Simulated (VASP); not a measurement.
Input of a VASP 6.6.1 run:

Contents of INCAR:

```
PREC = Accurate ; ENCUT = 600
EDIFF = 1E-7 ; ISMEAR = 0
SIGMA = 0.1 ; LREAL = F
LASPH = T ; NELM = 120
ALGO = Normal ; ISIF = 3
LWAVE = F ; LCHARG = F
GGA = PE ; IBRION = 2
NSW = 100 ; EDIFFG = -0.002
GGA_COMPAT = F ; NELMIN = 4
```

The input KPOINTS:

```
regular mesh
0
Gamma
  16 16 16
```

POSCAR

```
HfN
1.0
    0.0000000000      2.2750925175      2.2750925175
    2.2750925175      0.0000000000      2.2750925175
    2.2750925175      2.2750925175      0.0000000000
Hf N
1 1
Direct
    0.0000000000      0.0000000000      0.0000000000
    0.5000000000      0.5000000000      0.5000000000
```

Potentials or basis: VASP PAW PBE potentials, release 64 (Hf_pv, N).

The run is started by

```sh
$ cat potpaw_PBE.64/Hf_pv/POTCAR potpaw_PBE.64/N/POTCAR > POTCAR
$ mpirun -np 1 vasp_std > vasp.out
```

Problem. Predict the relaxed volume.

Solution. 11.65 Å³/atom.

Problem. Predict the space group after relaxing (to 0.1 Å).

Solution. Fm-3m (No. 225).

The path:
```tsv
step	energy change (eV)	largest force (eV/Å)	pressure (GPa)	volume (Å³)
1	0.0000	0.0000	-2.85	23.55
2	0.0054	0.0000	5.57	22.84
3	-0.0023	0.0000	-0.01	23.30
```

Caveat: an odd number of electrons without spin polarisation forces a metal; a magnetic or distorted state may lie lower.

The PBE cell relaxation behind this (2 atoms in its input) took 99 s (wall time) on one MPI rank of Intel Xeon 8481C. The host was shared with other jobs, which can slow a run.
